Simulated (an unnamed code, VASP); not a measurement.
**Mg3TiN3 in VASP and in the unnamed code**

```xyz
7
Lattice="3.0578 1.7654 2.5028 -3.0578 1.7654 2.5028 0.0000 -3.5309 2.5028" Properties=species:S:1:pos:R:3 pbc="T T T"
Mg   -1.5141    0.8742    5.0052
Mg    1.5141    0.8742    5.0052
Mg    0.0000   -1.7484    5.0052
Ti    0.0000    0.0000    0.1763
N     1.5672   -0.9048    6.1988
N    -1.5672   -0.9048    6.1988
N     0.0000    1.8096    6.1988
```

Alike in both runs: task single point; functional PBE; k mesh 6 × 6 × 6; occupations gaussian, width 0.2 eV; no spin polarisation.

|  | VASP | unnamed code |
| --- | --- | --- |
| version | VASP 6.6.1 | unnamed code |
| potentials or method | VASP PAW PBE potentials, release 64 (Mg, Ti_sv, N) | scalar-relativistic, plane waves, PAW |
| plane-wave cutoff (eV) | 600 | 420 |
| valence electrons in the cell | 33 | 57 |

VASP gave:

| Item | Value |
| --- | --- |
| gap on the k mesh at the Fermi level (eV) | none |
| pressure (GPa) | -0.3 |
| rms of the force components (eV/Å) | 0.011 |

Problem. Which values does the unnamed code return?

Solution. gap on the k mesh at the Fermi level (eV): none; pressure (GPa): 0.1; rms of the force components (eV/Å): 0.001.

Atom by atom the forces differ by 0.011 eV/Å (rms over components). A gap of «none» marks a metal or a gap that the smearing closes. VASP's potentials hold 33 valence electrons a cell and the unnamed code's 57, so a difference there can come from the potentials and not from the codes.

How long it took:

- unnamed code: 8 s of wall time on 1 thread of an Intel Xeon at 2.7 GHz, started by `dft run input.yaml --threads 1 --pin off --max-ram 2560MiB --backend cpu --events-out ev --progress --plain --runs-dir out`.

Each run was timed once on a host shared with other jobs, which can slow it. A run may also have computed things that aren't shown. The unnamed code was a development build. These times show the scale of the cost.
